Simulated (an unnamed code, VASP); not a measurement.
## ZrN: VASP beside the unnamed code

File INCAR:

```
SYSTEM = ZrN
PREC = Accurate
ENCUT = 520
EDIFF = 1E-6
ISMEAR = 1
SIGMA = 0.1
LREAL = .False.
LASPH = .True.
NELM = 120
ALGO = Normal
ISIF = 2
LWAVE = .False.
LCHARG = .False.
LDIPOL = .True.
IDIPOL = 3
DIPOL = 0.5 0.5 0.653
GGA = PE
NBANDS = 34
GGA_COMPAT = .False.
NELMDL = -8
```

Contents of KPOINTS:

```
Automatic mesh
0
Gamma
  10 10 1
  0 0 0
```

POSCAR

```
ZrN
1.0
    3.4158420528      0.0000000000      0.0000000000
    0.0000000000      3.4158420528      0.0000000000
    0.0000000000      0.0000000000     23.6232286961
Zr N
3 3
Direct
    0.5000000000      0.5000000000      0.5600593920
    0.0000000000      0.0000000000      0.6528700283
    0.5000000000      0.5000000000      0.7434664752
    0.0000000000      0.0000000000      0.5571530623
    0.5000000000      0.5000000000      0.6542487701
    0.0000000000      0.0000000000      0.7503845951
```

Input for the unnamed code:

```yaml
crystal:
  lattice:
    - [3.4158420528, 0.0, 0.0]
    - [0.0, 3.4158420528, 0.0]
    - [0.0, 0.0, 23.6232286961]
  atoms:
    - { symbol: Zr, position: [0.5, 0.5, 0.560059392] }
    - { symbol: "N", position: [0.0, 0.0, 0.5571530623] }
    - { symbol: Zr, position: [0.0, 0.0, 0.6528700283] }
    - { symbol: "N", position: [0.5, 0.5, 0.6542487701] }
    - { symbol: Zr, position: [0.5, 0.5, 0.7434664752] }
    - { symbol: "N", position: [0.0, 0.0, 0.7503845951] }
basis:
  ecutwfc: 420
kpoints:
  mp_grid: { grid: [10, 10, 1] }
hamiltonian:
  xc: pbe
  pseudopotentials: { kind: paw, paw: { folder: soft_1 } }
scf:
  occupations: { method: methfessel_paxton, width: 0.1 }
  n_extra_bands: 10
  max_iter: 160
output:
  forces: true
  eigenvalues: true
efield:
  axis: 3
  dipole_correction: true
```

Alike in both runs: task single point; functional PBE; k mesh 10 × 10 × 1; occupations methfessel-paxton of order 1, width 0.1 eV; no spin polarisation.

|  | VASP | unnamed code |
| --- | --- | --- |
| version | VASP 6.6.1 | unnamed code |
| potentials or method | VASP PAW PBE potentials, release 64 (Zr_sv, N), cutoff 520 eV | scalar-relativistic, plane waves, PAW |
| valence electrons in the cell | 51 | 51 |

The unnamed code gave:

* gap on the k mesh at the Fermi level (eV): none
* rms of the force components (eV/Å): 0.465

Problem. What did VASP give for the same quantities?

Solution. gap on the k mesh at the Fermi level (eV): none; rms of the force components (eV/Å): 0.464.

A gap of «none» marks a metal or a gap that the smearing closes. With one functional, cell and mesh, what is left measures potentials, basis and numerics. The unnamed code's warnings: vacuum below fermi.

Cost of the runs:

- unnamed code: 6.6 s of wall time on 4 threads of an Arm Neoverse V2, started by `dft run input.yaml --threads 4 --pin off --max-ram 11264MiB --backend cpu --events-out ev --progress --plain --runs-dir out`.

Each run was timed once on a host shared with other jobs, which can slow it. A run may also have computed things that aren't shown. The unnamed code was a development build. These times show the scale of the cost.
